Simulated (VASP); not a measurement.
# SnS (Pnma) in VASP: further runs

Runs on SnS. Level: PBE. Tasks: single point.

All numbers are computed with VASP 6.6.1; they aren't measurements. Logs are shortened: lines on timing, memory, paths and dates and some standing lists are left out, and cuts for length are marked.

### 1 The cell of the first run

The structure is orthorhombic, space group Pnma (No. 62). The conventional cell has a = 11.320 Å, b = 4.050 Å, c = 4.242 Å, α = 90.00°, β = 90.00°, γ = 90.00°. Sn (site symmetry m) has 6 S at 2.64 to 3.42 Å and 2 Sn at 3.52 Å within 3.6 Å. Within 3.5 Å of S (site symmetry m) lie 6 Sn at 2.64 to 3.42 Å.

### 2 Single point, PBE

File INCAR:

```
PREC = Accurate
ENCUT = 500
EDIFF = 1E-6
ISMEAR = -1
SIGMA = 0.02
LREAL = False
LASPH = True
NELM = 120
ALGO = Normal
ISIF = 2
LWAVE = False
LCHARG = True
GGA = PE
LELF = True
LVHAR = True
NBANDS = 50
GGA_COMPAT = False
```

File KPOINTS:

```
regular mesh
0
Gamma
  4 11 10
```

File POSCAR:

```
SnS
1.0
   11.3200000000      0.0000000000      0.0000000000
    0.0000000000      4.0500000000      0.0000000000
    0.0000000000      0.0000000000      4.2420000000
Sn S
4 4
Direct
    0.1203544246      0.2500000000      0.1079622665
    0.3796455754      0.7500000000      0.6079622665
    0.6203544246      0.2500000000      0.3920377335
    0.8796455754      0.7500000000      0.8920377335
    0.8516662376      0.2500000000      0.4769495690
    0.6483337624      0.7500000000      0.9769495690
    0.3516662376      0.2500000000      0.0230504310
    0.1483337624      0.7500000000      0.5230504310
```

Potentials or basis: VASP PAW PBE potentials, release 64 (Sn_d, S).

Command:

```console
$ cat potpaw_PBE.64/Sn_d/POTCAR potpaw_PBE.64/S/POTCAR > POTCAR
$ mpirun -np 1 vasp_std > vasp.out
```

OUTCAR:

```text
PREC = Accurate
   ENCUT = 500
   EDIFF = 1E-6
   ISMEAR = -1
   LREAL = False
   LASPH = True
   NELM = 120
   ISIF = 2
   GGA = PE

 ion  position               nearest neighbor table
   1  0.120  0.250  0.108-   7 2.64   8 2.70   8 2.70   8 3.22   8 3.22   4 3.52   4 3.52
   2  0.380  0.750  0.608-   8 2.64   7 2.70   7 2.70   7 3.22   7 3.22   3 3.52   3 3.52
   3  0.620  0.250  0.392-   5 2.64   6 2.70   6 2.70   6 3.22   6 3.22   2 3.52   2 3.52
   4  0.880  0.750  0.892-   6 2.64   5 2.70   5 2.70   5 3.22   5 3.22   1 3.52   1 3.52
   5  0.852  0.250  0.477-   3 2.64   4 2.70   4 2.70   4 3.22   4 3.22
   6  0.648  0.750  0.977-   4 2.64   3 2.70   3 2.70   3 3.22   3 3.22
   7  0.352  0.250  0.023-   1 2.64   2 2.70   2 2.70   2 3.22   2 3.22
   8  0.148  0.750  0.523-   2 2.64   1 2.70   1 2.70   1 3.22   1 3.22

  LATTYP: Found a simple orthorhombic cell.
 ALAT       =     4.0500000000
 B/A-ratio  =     1.0474074074
 C/A-ratio  =     2.7950617284

  Lattice vectors:

 A1 = (   0.0000000000,   4.0500000000,   0.0000000000)
 A2 = (   0.0000000000,   0.0000000000,   4.2420000000)
 A3 = (  11.3200000000,   0.0000000000,   0.0000000000)

Analysis of symmetry for initial positions (statically):
=====================================================================
 Subroutine PRICEL returns:
 Original cell was already a primitive cell.

 Routine SETGRP: Setting up the symmetry group for a
 simple orthorhombic supercell.

 Subroutine GETGRP returns: Found  8 space group operations
 (whereof  2 operations were pure point group operations)
 out of a pool of  8 trial point group operations.

The static configuration has the point symmetry S_2 .
 The point group associated with its full space group is D_2h.

Analysis of symmetry for dynamics (positions and initial velocities):
=====================================================================
 Subroutine PRICEL returns:
 Original cell was already a primitive cell.

 Routine SETGRP: Setting up the symmetry group for a
 simple orthorhombic supercell.

 Subroutine GETGRP returns: Found  8 space group operations
 (whereof  2 operations were pure point group operations)
 out of a pool of  8 trial point group operations.

The dynamic configuration has the point symmetry S_2 .
 The point group associated with its full space group is D_2h.

 Subroutine INISYM returns: Found  8 space group operations
 (whereof  2 operations are pure point group operations),
 and found     1 'primitive' translations
[... 111 lines left out ...]
   IBRION =     -1    ionic relax: 0-MD 1-quasi-New 2-CG
   NFREE  =      0    steps in history (QN), initial steepest desc. (CG)
   ISIF   =      2    stress and relaxation
   ISYM   =      2    0-nonsym 1-usesym 2-fastsym
   POTIM  = 0.5000    time-step for ionic-motion
   TEBEG  =    0.0;   TEEND  =   0.0 temperature during run
   PSTRESS=    0.0 pullay stress
   NELECT =      80.0000    total number of electrons
   NUPDOWN=      -1.0000    fix difference up-down
   EMIN   =  10.00;   EMAX   =-10.00  energy-range for DOS
   EFERMI =   0.00;   METHOD = LEGACY
   ISMEAR =    -1;   SIGMA  =   0.02  broadening in eV -4-tet -1-fermi 0-gaus
   EFERMI_NEDOS =   21; number of points for ismear=-14 and -15
   IALGO  =     38    algorithm
   IMIX   =      4    mixing-type and parameters
     AMIX     =   0.40;   BMIX     =  1.00
     AMIX_MAG =   1.60;   BMIX_MAG =  1.00
  volume/ion in A,a.u.               =      24.31       164.05
  Fermi-wavevector in a.u.,A,eV,Ry     =   1.217533  2.300804 20.169099  1.482387
  Thomas-Fermi vector in A             =   2.352850
   LORBIT       =      0    0 simple, 1 ext, 2 COOP (PROOUT), +10 PAW based schemes
   GGA     = PE    functional components
   LHFCALC =     F    Hartree Fock is set to
   AEXX    =    0.0000 exact exchange contribution
   IVDW    =     0    specifies the selected vdW correction
   LEPSILON=     F    determine dielectric tensor
   LRPA    =     F    only Hartree local field effects (RPA)
 non-spin polarized calculation
  energy-cutoff  :      500.00
  volume of cell :      194.48
 maximum number of plane-waves:      4982
 NGX is ok and might be reduce to    84

 number of electron      80.0000021 magnetization

 Free energy of the ion-electron system (eV)
  ---------------------------------------------------
  ext. energy  EPLUGINS =         0.00000000
  ---------------------------------------------------
  free energy    TOTEN  =       -35.40946639 eV

  energy without entropy =      -35.40946639  energy(sigma->0) =      -35.40946639

 E-fermi :   6.5224     XC(G=0):  -9.8349

 val. band max:        6.0920892483   @ k =   0.0000   0.0000   0.4000
 cond. band min:       6.9428407944   @ k =   0.0000   0.0000   0.0000
 fundamental gap:      0.8507515461
 Fermi energy:         6.5224456517

 k-point     1 :       0.0000    0.0000    0.0000
  band No.  band energies     occupation
      1     -15.1448      2.00000
      2     -15.1345      2.00000
      3     -15.1280      2.00000
      4     -15.1268      2.00000
      5     -15.1209      2.00000
      6     -15.1158      2.00000
[... 1261 lines left out ...]
     49      11.2782      0.00000
     50      11.2806      0.00000

 [... further k-points ...]

------------------------ aborting loop because EDIFF is reached ----------------------------------------

  FORCE on cell =-STRESS in cart. coord.  units (eV):
  Direction    XX          YY          ZZ          XY          YZ          ZX
  --------------------------------------------------------------------------------------
  -------------------------------------------------------------------------------------
  Total        1.3529877      1.3052954      1.9965791      0.0000000      0.0000000      0.0000000
  in kB       11.1463411     10.7534369     16.4484504      0.0000000      0.0000000      0.0000000
  external PRESSURE =      12.7827428 kB  Pullay stress =       0.0000000 kB

 VOLUME and BASIS-vectors are now :
 -----------------------------------------------------------------------------
  energy-cutoff  :      500.00
  volume of cell :      194.48
      direct lattice vectors                 reciprocal lattice vectors
    11.320000000  0.000000000  0.000000000     0.088339223  0.000000000  0.000000000
     0.000000000  4.050000000  0.000000000     0.000000000  0.246913580  0.000000000
     0.000000000  0.000000000  4.242000000     0.000000000  0.000000000  0.235737860

 POSITION                                       TOTAL-FORCE (eV/Angst)
 -----------------------------------------------------------------------------------
      1.36241      1.01250      0.45798         0.011389      0.000000      0.001455
      4.29759      3.03750      2.57898        -0.011389      0.000000      0.001455
      7.02241      1.01250      1.66302         0.011389     -0.000000     -0.001455
      9.95759      3.03750      3.78402        -0.011389     -0.000000     -0.001455
      9.64086      1.01250      2.02322        -0.005514     -0.000000     -0.000018
      7.33914      3.03750      4.14422         0.005514     -0.000000     -0.000018
      3.98086      1.01250      0.09778        -0.005514     -0.000000      0.000018
      1.67914      3.03750      2.21878         0.005514     -0.000000      0.000018
 -----------------------------------------------------------------------------------
    total drift:                                0.000000     -0.000000     -0.000000

  FREE ENERGIE OF THE ION-ELECTRON SYSTEM (eV)
  ---------------------------------------------------
  free  energy   TOTEN  =       -35.4094663879 eV

  energy  without entropy=      -35.4094663879  energy(sigma->0) =      -35.40946639
```

OSZICAR:

```text
N       E                     dE             d eps       ncg     rms          rms(c)
DAV:   1     0.887499076926E+03    0.88750E+03   -0.36188E+04 11584   0.209E+03
DAV:   2     0.123491703738E+03   -0.76401E+03   -0.73809E+03 10816   0.601E+02
DAV:   3    -0.248656176555E+02   -0.14836E+03   -0.14072E+03 12714   0.207E+02
DAV:   4    -0.362828223096E+02   -0.11417E+02   -0.11191E+02 12954   0.575E+01
DAV:   5    -0.367433828198E+02   -0.46056E+00   -0.45907E+00 13374   0.120E+01    0.115E+01
DAV:   6    -0.353986550595E+02    0.13447E+01   -0.26896E+00 15028   0.802E+00    0.768E+00
DAV:   7    -0.354187224268E+02   -0.20067E-01   -0.10048E+00 13912   0.340E+00    0.286E+00
DAV:   8    -0.354094647037E+02    0.92577E-02   -0.10936E-01 14630   0.202E+00    0.482E-01
DAV:   9    -0.354091687518E+02    0.29595E-03   -0.15008E-02 13722   0.751E-01    0.161E-01
DAV:  10    -0.354093595982E+02   -0.19085E-03   -0.13586E-03 14140   0.179E-01    0.103E-01
DAV:  11    -0.354094888870E+02   -0.12929E-03   -0.48722E-04 14446   0.119E-01    0.373E-02
DAV:  12    -0.354094634006E+02    0.25486E-04   -0.88360E-05 14058   0.499E-02    0.136E-02
DAV:  13    -0.354094663623E+02   -0.29618E-05   -0.12756E-05 10782   0.142E-02    0.556E-03
DAV:  14    -0.354094663879E+02   -0.25599E-07   -0.72600E-07  7648   0.601E-03
   1 F= -.35409466E+02 E0= -.35409466E+02  d E =-.478333E-11
```

It took 26 min on 1 thread of Oxide Virtual Turin-like, shared host; peak memory 0.72 GiB.

What came out:

* Free energy: -35.4095 eV
* Pressure: 1.3 GPa
* Largest force: 0.011 eV/Å
* Band gap on the k mesh: 0.85 eV (least direct gap 1.13 eV)

Forces on the atoms (eV/Å):
```
Sn   0.011  0.000  0.001
Sn  -0.011  0.000  0.001
Sn   0.011  0.000 -0.001
Sn  -0.011  0.000 -0.001
S   -0.006  0.000  0.000
S    0.006  0.000  0.000
S   -0.006  0.000  0.000
S    0.006  0.000  0.000
```

Caveat: spin-orbit coupling is left out, which moves the levels of the heavy elements. A k mesh can miss the band edges.

### 3 Single point, PBE (25.28 Å³/atom)

This run uses another cell than the first one, of 25.28 Å³/atom.

File INCAR:

```
ALGO     = Normal         # electronic algorithm
EDIFF    = 1E-6           # SCF threshold, eV
ENCUT    = 500            # plane-wave cutoff, eV
GGA      = PE             # functional
GGA_COMPAT= False        
ISIF     = 2              # what is computed and relaxed
ISMEAR   = -1             # smearing method
LASPH    = True           # aspherical terms in the spheres
LCHARG   = False          # write CHGCAR
LREAL    = False          # projectors in reciprocal space
LWAVE    = False          # write WAVECAR
NBANDS   = 50             # bands
NELM     = 120            # most SCF steps
PREC     = Accurate       # precision mode
SIGMA    = 0.02           # smearing width, eV
```

File KPOINTS:

```
k-points
0
Gamma
  4 11 10
```

File POSCAR:

```
SnS
1.0
   11.4689644512      0.0000000000      0.0000000000
    0.0000000000      4.1032955855      0.0000000000
    0.0000000000      0.0000000000      4.2978221910
Sn S
4 4
Direct
    0.1229169981      0.2500000000      0.1165554222
    0.3770830019      0.7500000000      0.6165554222
    0.6229169981      0.2500000000      0.3834445778
    0.8770830019      0.7500000000      0.8834445778
    0.8504944796      0.2500000000      0.4757493440
    0.6495055204      0.7500000000      0.9757493440
    0.3504944796      0.2500000000      0.0242506560
    0.1495055204      0.7500000000      0.5242506560
```

Potentials or basis: VASP PAW PBE potentials, release 64 (Sn_d, S).

Command:

```console
$ cat potpaw_PBE.64/Sn_d/POTCAR potpaw_PBE.64/S/POTCAR > POTCAR
$ mpirun -np 1 vasp_std > vasp.out
```

OUTCAR:

```text
EDIFF = 1E-6
   ENCUT = 500
   GGA = PE
   ISIF = 2
   ISMEAR = -1
   LASPH = True
   LREAL = False
   NELM = 120
   PREC = Accurate

 ion  position               nearest neighbor table
   1  0.123  0.250  0.117-   7 2.64   8 2.72   8 2.72   4 3.63   4 3.63
   2  0.377  0.750  0.617-   8 2.64   7 2.72   7 2.72   3 3.63   3 3.63
   3  0.623  0.250  0.383-   5 2.64   6 2.72   6 2.72   2 3.63   2 3.63
   4  0.877  0.750  0.883-   6 2.64   5 2.72   5 2.72   1 3.63   1 3.63
   5  0.850  0.250  0.476-   3 2.64   4 2.72   4 2.72
   6  0.650  0.750  0.976-   4 2.64   3 2.72   3 2.72
   7  0.350  0.250  0.024-   1 2.64   2 2.72   2 2.72
   8  0.150  0.750  0.524-   2 2.64   1 2.72   1 2.72

  LATTYP: Found a simple orthorhombic cell.
 ALAT       =     4.1032955855
 B/A-ratio  =     1.0474074074
 C/A-ratio  =     2.7950617284

  Lattice vectors:

 A1 = (   0.0000000000,   4.1032955855,   0.0000000000)
 A2 = (   0.0000000000,   0.0000000000,   4.2978221910)
 A3 = (  11.4689644512,   0.0000000000,   0.0000000000)

Analysis of symmetry for initial positions (statically):
[... 195 lines left out ...]
  band No.  band energies     occupation
      1     -15.5621      2.00000
      2     -15.5561      2.00000
      3     -15.5485      2.00000
      4     -15.5483      2.00000
      5     -15.5449      2.00000
      6     -15.5412      2.00000
[... 1261 lines left out ...]
     49      10.7670      0.00000
     50      10.8320      0.00000

 [... further k-points ...]

------------------------ aborting loop because EDIFF is reached ----------------------------------------

  FORCE on cell =-STRESS in cart. coord.  units (eV):
  Direction    XX          YY          ZZ          XY          YZ          ZX
  --------------------------------------------------------------------------------------
  -------------------------------------------------------------------------------------
  Total        0.2868578     -0.6706957      0.5833880      0.0000000      0.0000000      0.0000000
  in kB        2.2723318     -5.3128878      4.6212839      0.0000000      0.0000000      0.0000000
  external PRESSURE =       0.5269093 kB  Pullay stress =       0.0000000 kB

 VOLUME and BASIS-vectors are now :
 -----------------------------------------------------------------------------
  energy-cutoff  :      500.00
  volume of cell :      202.26
      direct lattice vectors                 reciprocal lattice vectors
    11.468964451  0.000000000  0.000000000     0.087191830  0.000000000  0.000000000
     0.000000000  4.103295585  0.000000000     0.000000000  0.243706547  0.000000000
     0.000000000  0.000000000  4.297822191     0.000000000  0.000000000  0.232675982

 POSITION                                       TOTAL-FORCE (eV/Angst)
 -----------------------------------------------------------------------------------
      1.40973      1.02582      0.50093        -0.013106     -0.000000      0.000613
      4.32475      3.07747      2.64985         0.013106      0.000000      0.000613
      7.14421      1.02582      1.64798        -0.013106     -0.000000     -0.000613
     10.05923      3.07747      3.79689         0.013106     -0.000000     -0.000613
      9.75429      1.02582      2.04469         0.001853      0.000000      0.013583
      7.44916      3.07747      4.19360        -0.001853     -0.000000      0.013583
      4.01981      1.02582      0.10423         0.001853     -0.000000     -0.013583
      1.71467      3.07747      2.25314        -0.001853     -0.000000     -0.013583
 -----------------------------------------------------------------------------------
    total drift:                               -0.000000      0.000000      0.000000

  FREE ENERGIE OF THE ION-ELECTRON SYSTEM (eV)
  ---------------------------------------------------
  free  energy   TOTEN  =       -35.4430606186 eV

  energy  without entropy=      -35.4430606185  energy(sigma->0) =      -35.44306062
```

OSZICAR:

```text
N       E                     dE             d eps       ncg     rms          rms(c)
DAV:   1     0.880408188851E+03    0.88041E+03   -0.36150E+04 11646   0.206E+03
DAV:   2     0.121803320608E+03   -0.75860E+03   -0.73272E+03 10816   0.595E+02
DAV:   3    -0.254345254991E+02   -0.14724E+03   -0.13989E+03 12968   0.206E+02
DAV:   4    -0.364173659354E+02   -0.10983E+02   -0.10794E+02 12786   0.566E+01
DAV:   5    -0.368476738595E+02   -0.43031E+00   -0.42887E+00 13498   0.117E+01    0.112E+01
DAV:   6    -0.354257222616E+02    0.14220E+01   -0.28783E+00 14964   0.808E+00    0.750E+00
DAV:   7    -0.354497238741E+02   -0.24002E-01   -0.10019E+00 14070   0.332E+00    0.296E+00
DAV:   8    -0.354431807376E+02    0.65431E-02   -0.10171E-01 14624   0.194E+00    0.469E-01
DAV:   9    -0.354426864839E+02    0.49425E-03   -0.15237E-02 13958   0.749E-01    0.171E-01
DAV:  10    -0.354429249613E+02   -0.23848E-03   -0.13978E-03 13820   0.180E-01    0.108E-01
DAV:  11    -0.354430881779E+02   -0.16322E-03   -0.54426E-04 14638   0.122E-01    0.406E-02
DAV:  12    -0.354430574992E+02    0.30679E-04   -0.93509E-05 14148   0.513E-02    0.136E-02
DAV:  13    -0.354430605403E+02   -0.30411E-05   -0.14944E-05 11166   0.146E-02    0.594E-03
DAV:  14    -0.354430606186E+02   -0.78207E-07   -0.74380E-07  7848   0.567E-03
   1 F= -.35443061E+02 E0= -.35443061E+02  d E =-.108964E-10
```

Wall time 20 min (1 thread of Oxide Virtual Turin-like, shared host); peak memory 0.74 GiB.

Results:

```yaml
Free_energy: -35.4431 eV
Pressure: 0.1 GPa
Largest_force: 0.014 eV/Å
Band_gap_on_the_k_mesh: 1.11 eV (least direct gap 1.17 eV)
```

Forces in eV/Å, atoms in the order of the input:
```
Sn  -0.013  0.000  0.001
Sn   0.013  0.000  0.001
Sn  -0.013  0.000 -0.001
Sn   0.013  0.000 -0.001
S    0.002  0.000  0.014
S   -0.002  0.000  0.014
S    0.002  0.000 -0.014
S   -0.002  0.000 -0.014
```

Stress tensor (GPa, compression positive):
```
 0.23  0.00  0.00
 0.00 -0.53  0.00
 0.00  0.00  0.46
```

Levels at points of the mesh, in eV from the valence-band top:
| k point | band 37 | band 38 | band 39 | band 40 | band 41 | band 42 | band 43 | band 44 |
| --- | --- | --- | --- | --- | --- | --- | --- | --- |
| (0.00, 0.00, 0.00) | -1.74 | -1.13 | -0.44 | -0.43 | 1.11 | 3.18 | 3.26 | 3.27 |
| (0.50, 0.00, 0.00) | -1.88 | -1.88 | -0.41 | -0.41 | 2.77 | 2.77 | 3.01 | 3.01 |
| (0.00, 0.00, 0.50) | -0.70 | -0.70 | -0.07 | -0.07 | 1.57 | 1.57 | 1.96 | 1.96 |
| (0.50, 0.00, 0.50) | -0.55 | -0.55 | -0.03 | -0.03 | 1.54 | 1.54 | 1.92 | 1.92 |

Caveat: spin-orbit coupling is left out, which moves the levels of the heavy elements. A k mesh can miss the band edges.
